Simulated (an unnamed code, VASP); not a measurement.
**Ti4AlC3 in VASP and in the unnamed code**

```
Ti Al C
1.0
     3.03123    0.00000    0.00000
    -1.51561    2.62512    0.00000
     0.00000    0.00000   23.16985
Ti Al C
8 2 6
Cartesian
  0.0000 1.7501 1.1815
  1.5156 0.8750 21.9884
  1.5156 0.8750 12.7664
  0.0000 1.7501 10.4034
  0.0000 0.0000 3.5474
  0.0000 0.0000 19.6225
  0.0000 0.0000 15.1323
  0.0000 0.0000 8.0375
  0.0000 1.7501 5.7925
  1.5156 0.8750 17.3774
  0.0000 0.0000 0.0000
  0.0000 0.0000 11.5849
  1.5156 0.8750 2.5005
  0.0000 1.7501 20.6694
  0.0000 1.7501 14.0854
  1.5156 0.8750 9.0844
```

Alike in both runs: functional LDA; k mesh 15 × 15 × 2; occupations gaussian, width 0.1 eV; no spin polarisation.

The unnamed code relaxed the structure, and its values are those at the end. VASP's run is a single point on that final structure, the one shown.

|  | VASP | unnamed code |
| --- | --- | --- |
| version | VASP 6.6.1 | unnamed code |
| potentials or method | VASP PAW LDA potentials, release 64 (Ti_sv, Al, C) | scalar-relativistic, plane waves, PAW |
| plane-wave cutoff (eV) | 520 | 420 |
| valence electrons in the cell | 126 | 126 |

```tsv
	VASP	unnamed code	unnamed code less VASP
gap on the k mesh at the Fermi level (eV)	none	none	-
pressure (GPa)	0.5	0.0	-0.54
rms of the force components (eV/Å)	0.019	0.000	-0.0184
```

LDA's correlation is that of Perdew and Zunger in VASP and of Perdew and Wang (1992) in the unnamed code. A gap of «none» marks a metal or a gap that the smearing closes.

How long it took:

- unnamed code: 64 s of wall time on 4 threads of an Intel Xeon 6975P-C (Granite Rapids), started by `dft run input.yaml --threads 4 --pin off --max-ram 10240MiB --backend cpu --events-out ev --progress --plain --runs-dir out`.

Each time is that of a single run on a shared host, so it is rough. The unnamed code's time covers its whole relaxation, of 10 steps. The unnamed code was a development build.
